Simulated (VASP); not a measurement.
A run of VASP 6.6.1 is set up as follows.

The input POSCAR:

```
Si11CO24
1.0
    9.9016390000      0.0000000000      0.0000000000
   -4.9508190000      8.5750710000      0.0000000000
    0.0000000000      0.0000000000      5.4429400000
Si C O
11 1 24
Direct
    0.2429990000      0.0081930000      0.3248250000
    0.2310630000      0.5005850000      0.3339180000
    0.7353940000      0.9929660000      0.3431260000
    0.9947060000      0.2421310000      0.6730570000
    0.9932520000      0.7299430000      0.6464510000
    0.5153450000      0.2566500000      0.6504270000
    0.4945800000      0.7273190000      0.6813740000
    0.2680040000      0.2740350000      0.9863880000
    0.2532510000      0.7591710000      0.9948970000
    0.7642550000      0.2715320000      0.0217600000
    0.7594530000      0.7446240000      0.0176270000
    0.7484250000      0.5004740000      0.3337850000
    0.2165800000      0.1406830000      0.1964880000
    0.1998790000      0.6329810000      0.2165160000
    0.7077910000      0.1245690000      0.2088480000
    0.7201150000      0.6128520000      0.2317930000
    0.3867500000      0.0951060000      0.5187140000
    0.3617990000      0.5695640000      0.5497400000
    0.8626030000      0.0772860000      0.5599740000
    0.8633330000      0.5662030000      0.5146330000
    0.4266280000      0.3129740000      0.8407660000
    0.4162150000      0.7893710000      0.8791910000
    0.9249250000      0.3055360000      0.8866890000
    0.9115420000      0.7791470000      0.8595360000
    0.1275580000      0.2119630000      0.7885060000
    0.1200830000      0.6959970000      0.7811530000
    0.6330900000      0.2227180000      0.8092090000
    0.6146490000      0.6888750000      0.8269270000
    0.0674410000      0.3679720000      0.4510230000
    0.0835490000      0.8763010000      0.4583400000
    0.6075590000      0.3868510000      0.4342550000
    0.5762500000      0.8603490000      0.4708130000
    0.2931660000      0.4317400000      0.1184200000
    0.2866370000      0.9240920000      0.1086050000
    0.7997100000      0.4355660000      0.1546890000
    0.7929400000      0.9060580000      0.1503780000
```

File INCAR.step1:

```
SYSTEM = Si11CO24
PREC = Accurate ; ENCUT = 580
ISMEAR = -1 ; SIGMA = 0.05
LREAL = Auto ; LASPH = .True.
NELM = 120 ; ISYM = 0
NBANDS = 120 ; GGA = PE
ALGO = Normal ; EDIFF = 1E-5
LWAVE = .True. ; LCHARG = .False.
GGA_COMPAT = .False.
```

INCAR.step2

```
SYSTEM = Si11CO24
PREC = Accurate ; ENCUT = 580
EDIFF = 1E-6 ; ISMEAR = -1
SIGMA = 0.05 ; LREAL = Auto
LASPH = .True. ; NELM = 120
ALGO = Normal ; ISIF = 2
LWAVE = .False. ; LCHARG = .False.
METAGGA = R2SCAN ; LMIXTAU = .True.
ISYM = 0 ; NBANDS = 120
ISTART = 1 ; GGA_COMPAT = .False.
```

KPOINTS

```
Automatic mesh
0
Gamma
  1 1 1
  0.25 0.25 0.25
```

Potentials or basis: VASP PAW PBE potentials, release 64 (Si, C, O).

Launch:

```sh
$ cat potpaw_PBE.64/Si/POTCAR potpaw_PBE.64/C/POTCAR potpaw_PBE.64/O/POTCAR > POTCAR
$ cp INCAR.step1 INCAR
$ mpirun -np 1 vasp_std > vasp.out
$ cp INCAR.step2 INCAR
$ mpirun -np 1 vasp_std > vasp.out
```

Question: What does it give for the pressure?

Answer: -5.1 GPa.

Question: Predict the largest force.

Answer: 0.316 eV/Å.

Question: Predict the band gap on the k mesh.

Answer: 7.43 eV.

Forces on the atoms (eV/Å):
```
Si  -0.026  0.019 -0.028
Si  -0.041 -0.003  0.003
Si  -0.024 -0.020  0.034
Si   0.033 -0.056 -0.012
Si   0.026  0.012  0.044
Si   0.018 -0.066  0.037
Si   0.001 -0.033  0.015
Si   0.002  0.029 -0.012
Si   0.038  0.052  0.015
Si   0.027 -0.019 -0.048
Si   0.017  0.053 -0.035
C   -0.003 -0.012  0.010
O    0.132  0.028 -0.065
O    0.151  0.022 -0.098
O    0.125  0.057 -0.042
O   -0.078  0.233 -0.199
O   -0.095  0.083 -0.050
O   -0.090  0.119 -0.068
O   -0.077  0.109 -0.092
O    0.085  0.203  0.152
O   -0.021 -0.154 -0.038
O   -0.052 -0.166 -0.070
O   -0.044 -0.152 -0.068
O   -0.039 -0.150 -0.038
O   -0.052  0.167  0.077
O   -0.048  0.151  0.069
O   -0.044  0.150  0.036
O   -0.022  0.155  0.034
O    0.153 -0.009  0.091
O    0.122 -0.043  0.040
O   -0.066 -0.197  0.183
O    0.135 -0.015  0.060
O   -0.099 -0.125  0.067
O   -0.090 -0.117  0.089
O    0.061 -0.213 -0.148
O   -0.115 -0.093  0.055
```

Caveat: the k points lie up to 0.58 Å⁻¹ apart; the PAW data sets were made with another functional, which shifts forces and pressure a little.

Run time: the r2SCAN single point behind this (36 atoms in its input) took 37 min on one MPI rank of Intel Xeon (Emerald Rapids). The host was shared, so the time is rough.
